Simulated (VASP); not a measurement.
# NaAl2O3 (C2/m) in VASP: further runs, part 2 of 3

VASP 6.6.1. Earlier steps stand in the parts before.

## 3. Single point, PBE, collinear spin, ferromagnetic start

Contents of INCAR:

```
  PREC = Accurate
  ENCUT = 600
  EDIFF = 1E-6
  ISMEAR = 0
  SIGMA = 0.1
  LREAL = False
  LASPH = True
  NELM = 200
  ALGO = Normal
  ISIF = 2
  LWAVE = False
  LCHARG = True
  ISPIN = 2
  MAGMOM = 0 0 0 1 1 1
  LORBIT = 11
  GGA = PE
  LELF = True
  LVHAR = True
  NBANDS = 28
  GGA_COMPAT = False
```

Contents of KPOINTS:

```
Automatic mesh
0
Gamma
  4 4 6
```

Contents of POSCAR:

```
NaAl2O3
1.0
    2.9400186089     -4.6234901877      0.0000000000
    2.9400186089      4.6234901877      0.0000000000
   -1.3874156336      0.0000000000      2.6534224565
Na Al O
1 2 3
Direct
    0.0000000000      0.0000000000      0.0000000000
    0.3519093852      0.6480906148      0.0000000000
    0.6480906148      0.3519093852      0.0000000000
    0.5000000000      0.0000000000      0.0000000000
    0.0000000000      0.5000000000      0.0000000000
    0.5000000000      0.5000000000      0.5000000000
```

Potentials or basis: VASP PAW PBE potentials, release 64 (Na_pv, Al, O).

Command:

```sh
$ cat potpaw_PBE.64/Na_pv/POTCAR potpaw_PBE.64/Al/POTCAR potpaw_PBE.64/O/POTCAR > POTCAR
$ mpirun -np 1 vasp_std > vasp.out
```

OUTCAR:

```text
PREC = Accurate
   ENCUT = 600
   EDIFF = 1E-6
   ISMEAR = 0
   LREAL = False
   LASPH = True
   NELM = 200
   ISIF = 2
   ISPIN = 2
   LORBIT = 11
   GGA = PE

 ion  position               nearest neighbor table
   1  0.000  0.000  0.000-
   2  0.352  0.648  0.000-   4 1.75   5 1.75   6 2.03   6 2.03   3 2.74
   3  0.648  0.352  0.000-   4 1.75   5 1.75   6 2.03   6 2.03   2 2.74
   4  0.500  0.000  0.000-   2 1.75   3 1.75
   5  0.000  0.500  0.000-   2 1.75   3 1.75
   6  0.500  0.500  0.500-   2 2.03   3 2.03   2 2.03   3 2.03

  LATTYP: Found a base centered monoclinic cell.
 ALAT       =     5.8800372178
 B/A-ratio  =     1.5726057562
 C/A-ratio  =     0.5092240979
 COS(beta)  =    -0.4633589558

  Lattice vectors:

 A1 = (   2.9400186089,  -4.6234901877,   0.0000000000)
 A2 = (   2.9400186089,   4.6234901877,   0.0000000000)
 A3 = (  -1.3874156336,   0.0000000000,   2.6534224565)

Analysis of symmetry for initial positions (statically):
=====================================================================
 Subroutine PRICEL returns:
 Original cell was already a primitive cell.

 Routine SETGRP: Setting up the symmetry group for a
 base centered monoclinic supercell.

 Subroutine GETGRP returns: Found  4 space group operations
 (whereof  4 operations were pure point group operations)
 out of a pool of  4 trial point group operations.

The static configuration has the point symmetry C_2h.

Analysis of symmetry for dynamics (positions and initial velocities):
=====================================================================
 Subroutine PRICEL returns:
 Original cell was already a primitive cell.

 Routine SETGRP: Setting up the symmetry group for a
 base centered monoclinic supercell.

 Subroutine GETGRP returns: Found  4 space group operations
 (whereof  4 operations were pure point group operations)
 out of a pool of  4 trial point group operations.

[... 177 lines left out ...]

 spin component 1

 k-point     1 :       0.0000    0.0000    0.0000
  band No.  band energies     occupation
      1     -18.5329      1.00000
      2     -18.5217      1.00000
      3     -18.5170      1.00000
      4     -15.1505      1.00000
      5     -13.7811      1.00000
      6     -13.3774      1.00000
[... 709 lines left out ...]
     26      17.0991      0.00000
     27      17.2927      0.00000

 [... further k-points ...]

 spin component 2

 k-point     1 :       0.0000    0.0000    0.0000
  band No.  band energies     occupation
      1     -18.5274      1.00000
      2     -18.5178      1.00000
      3     -18.5043      1.00000
      4     -15.1424      1.00000
      5     -13.7772      1.00000
      6     -13.3742      1.00000
[... 709 lines left out ...]
     26      17.1586      0.00000
     27      17.3453      0.00000

 [... further k-points ...]

 [bands above 27 left out]

------------------------ aborting loop because EDIFF is reached ----------------------------------------

  FORCE on cell =-STRESS in cart. coord.  units (eV):
  Direction    XX          YY          ZZ          XY          YZ          ZX
  --------------------------------------------------------------------------------------
  -------------------------------------------------------------------------------------
  Total        0.1970046     -0.1417111      2.3872031      0.0000000      0.0000000      0.2703062
  in kB        4.3755278     -3.1474448     53.0204654      0.0000000      0.0000000      6.0035786
  external PRESSURE =      18.0828495 kB  Pullay stress =       0.0000000 kB

 VOLUME and BASIS-vectors are now :
 -----------------------------------------------------------------------------
  energy-cutoff  :      600.00
  volume of cell :       72.14
      direct lattice vectors                 reciprocal lattice vectors
     2.940018609 -4.623490188  0.000000000     0.170066951 -0.108143411  0.088924229
     2.940018609  4.623490188  0.000000000     0.170066951  0.108143411  0.088924229
    -1.387415634  0.000000000  2.653422456     0.000000000  0.000000000  0.376871763

 POSITION                                       TOTAL-FORCE (eV/Angst)
 -----------------------------------------------------------------------------------
      0.00000      0.00000      0.00000        -0.000000     -0.000000      0.000000
      2.94002      1.36939      0.00000        -0.000000     -0.095984      0.000000
      2.94002     -1.36939      0.00000         0.000000      0.095984      0.000000
      1.47001     -2.31175      0.00000        -0.000000      0.000000      0.000000
      1.47001      2.31175      0.00000        -0.000000     -0.000000      0.000000
      2.24631      0.00000      1.32671        -0.000000      0.000000      0.000000
 -----------------------------------------------------------------------------------
    total drift:                               -0.000000      0.000000      0.000000

  FREE ENERGIE OF THE ION-ELECTRON SYSTEM (eV)
  ---------------------------------------------------
  free  energy   TOTEN  =       -35.7665187425 eV

  energy  without entropy=      -35.7602115815  energy(sigma->0) =      -35.76336516

 total charge

# of ion       s       p       d       tot
------------------------------------------
    1        0.084   5.983   0.000   6.067
    2        0.343   0.378   0.000   0.721
    3        0.343   0.378   0.000   0.721
    4        1.557   3.570   0.000   5.127
    5        1.557   3.570   0.000   5.127
    6        1.596   3.454   0.000   5.049
--------------------------------------------------
tot          5.480  17.333   0.000  22.814

 magnetization (x)

# of ion       s       p       d       tot
------------------------------------------
    1        0.003   0.005   0.000   0.008
    2        0.000   0.003   0.000   0.003
    3        0.000   0.003   0.000   0.003
    4        0.000   0.001   0.000   0.001
    5        0.000   0.001   0.000   0.001
    6        0.001   0.002   0.000   0.003
--------------------------------------------------
tot          0.006   0.015   0.000   0.021
```

OSZICAR:

```text
N       E                     dE             d eps       ncg     rms          rms(c)
DAV:   1     0.256348823040E+03    0.25635E+03   -0.16090E+04  3840   0.125E+03
DAV:   2    -0.139498049214E+02   -0.27030E+03   -0.24162E+03  4180   0.332E+02
DAV:   3    -0.397433097195E+02   -0.25794E+02   -0.25342E+02  4704   0.102E+02
DAV:   4    -0.402859154816E+02   -0.54261E+00   -0.54090E+00  4376   0.153E+01
DAV:   5    -0.402964048214E+02   -0.10489E-01   -0.10488E-01  4576   0.218E+00    0.166E+01
DAV:   6    -0.358282968202E+02    0.44681E+01   -0.15705E+01  4444   0.292E+01    0.506E+00
DAV:   7    -0.358165205626E+02    0.11776E-01   -0.56466E-01  4224   0.432E+00    0.263E+00
DAV:   8    -0.357643497621E+02    0.52171E-01   -0.80037E-02  4716   0.212E+00    0.113E+00
DAV:   9    -0.357653499183E+02   -0.10002E-02   -0.95495E-03  4980   0.747E-01    0.321E-01
DAV:  10    -0.357660870945E+02   -0.73718E-03   -0.21290E-03  4436   0.263E-01    0.180E-01
DAV:  11    -0.357663375691E+02   -0.25047E-03   -0.25937E-04  4168   0.116E-01    0.736E-02
DAV:  12    -0.357664376226E+02   -0.10005E-03   -0.93345E-05  4256   0.582E-02    0.207E-02
DAV:  13    -0.357664618802E+02   -0.24258E-04   -0.15781E-05  4396   0.220E-02    0.966E-03
DAV:  14    -0.357664896721E+02   -0.27792E-04   -0.25127E-05  4100   0.223E-02    0.711E-03
DAV:  15    -0.357665081247E+02   -0.18453E-04   -0.21667E-05  4176   0.196E-02    0.491E-03
DAV:  16    -0.357665175174E+02   -0.93927E-05   -0.20352E-05  4144   0.195E-02    0.244E-03
DAV:  17    -0.357665187420E+02   -0.12246E-05   -0.56025E-06  4328   0.102E-02    0.698E-04
DAV:  18    -0.357665187425E+02   -0.44702E-09   -0.18024E-07  3160   0.221E-03
   1 F= -.35766519E+02 E0= -.35763365E+02  d E =-.630716E-02  mag=     0.0966
```

Wall time 3.5 min (1 thread of Oxide Virtual Turin-like, shared host); peak memory 0.3 GiB.

Results:

| Item | Value |
| --- | --- |
| Free energy | -35.7665 eV |
| Pressure | 1.8 GPa |
| Largest force | 0.096 eV/Å |
| Net moment | 0.10 μB per cell |
| Valence electrons inside the program's atomic spheres | Na 6.07; Al 0.72; O 5.13, 5.05 (each value once) |

Forces on the atoms (eV/Å):
```
Na   0.000  0.000  0.000
Al   0.000 -0.096  0.000
Al   0.000  0.096  0.000
O    0.000  0.000  0.000
O    0.000  0.000  0.000
O    0.000  0.000  0.000
```

Stress tensor (GPa, compression positive):
```
 0.44  0.00  0.60
 0.00 -0.31  0.00
 0.60  0.00  5.30
```

Levels at points of the mesh, in eV from the Fermi level:
Spin up:
```csv
k point,band 12,band 13,band 14,band 15,band 16,band 17,band 18,band 19,band 20,band 21
"(0.00, 0.00, 0.00)",-6.39,-4.86,-4.81,-4.48,-3.04,1.56,1.71,2.24,3.94,5.20
"(0.50, 0.00, 0.00)",-6.42,-5.76,-5.03,-4.69,-1.24,0.24,2.61,3.42,4.50,6.26
"(0.50, 0.50, 0.00)",-7.27,-5.36,-5.22,-4.60,-0.89,0.76,2.10,2.56,5.65,5.68
"(0.00, 0.00, 0.50)",-6.63,-6.53,-5.49,-5.43,0.96,2.23,3.46,3.59,4.03,4.37
"(0.50, 0.00, 0.50)",-6.89,-6.15,-5.95,-5.31,0.87,1.42,2.56,3.68,4.76,5.41
"(0.50, 0.50, 0.50)",-6.39,-5.53,-5.26,-5.05,-0.55,1.26,1.94,3.52,4.95,5.57
```
Spin down:
```tsv
k point	band 11	band 12	band 13	band 14	band 15	band 16	band 17	band 18	band 19	band 20
(0.00, 0.00, 0.00)	-6.54	-6.38	-4.86	-4.81	-4.48	-2.92	1.65	1.75	2.29	4.08
(0.50, 0.00, 0.00)	-7.27	-6.41	-5.75	-5.03	-4.69	-1.15	0.39	2.65	3.47	4.55
(0.50, 0.50, 0.00)	-7.43	-7.26	-5.36	-5.22	-4.60	-0.78	0.78	2.19	2.67	5.67
(0.00, 0.00, 0.50)	-8.01	-6.62	-6.52	-5.49	-5.42	1.15	2.34	3.50	3.61	4.04
(0.50, 0.00, 0.50)	-7.20	-6.88	-6.14	-5.94	-5.30	1.01	1.60	2.62	3.72	4.79
(0.50, 0.50, 0.50)	-7.52	-6.39	-5.52	-5.25	-5.05	-0.36	1.31	1.96	3.63	4.96
```

Caveat: the k points lie up to 0.39 Å⁻¹ apart.

(Continued in part 3 of 3.)
